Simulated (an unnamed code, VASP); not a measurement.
# ZnAu in VASP and in the unnamed code

```
CELL_PARAMETERS angstrom
4.93531 0.00000 0.00000
0.00000 4.93531 0.00000
0.00000 0.00000 4.93531
ATOMIC_POSITIONS crystal
Zn 0.13400 0.13400 0.13400
Zn 0.36600 0.86600 0.63400
Zn 0.63400 0.36600 0.86600
Zn 0.86600 0.63400 0.36600
Au 0.84450 0.84450 0.84450
Au 0.65550 0.15550 0.34450
Au 0.34450 0.65550 0.15550
Au 0.15550 0.34450 0.65550
```

Alike in both runs: task single point; functional PBE; k mesh 4 × 4 × 4; occupations gaussian, width 0.1 eV; no spin polarisation.

```csv
,VASP,unnamed code
version,VASP 6.6.1,unnamed code
potentials or method,"VASP PAW PBE potentials, release 64 (Zn, Au)","scalar-relativistic, plane waves, PAW"
plane-wave cutoff (eV),520,420
valence electrons in the cell,92,124
```

```csv
,VASP,unnamed code,unnamed code less VASP
gap on the k mesh at the Fermi level (eV),none,none,-
pressure (GPa),15.5,15.3,-0.19
rms of the force components (eV/Å),0.565,0.557,-0.0076
```

Atom by atom the forces differ by 0.008 eV/Å (rms over components). A gap of «none» marks a metal or a gap that the smearing closes. The functional is the same, so the differences come from potentials, cutoffs and numerics. VASP's potentials hold 92 valence electrons a cell and the unnamed code's 124, so a difference there can come from the potentials and not from the codes.

Neither program's run includes spin-orbit coupling.

Run times:

- unnamed code: 7 s of wall time on 1 thread of an Intel Xeon 6975P-C (Granite Rapids), started by `dft run input.yaml --threads 1 --pin off --max-ram 2560MiB --backend cpu --events-out ev --progress --plain --runs-dir out`.

Each time is that of a single run on a shared host, so it is rough. A run may also have computed things that aren't shown. The unnamed code was a development build. These times show the scale of the cost.
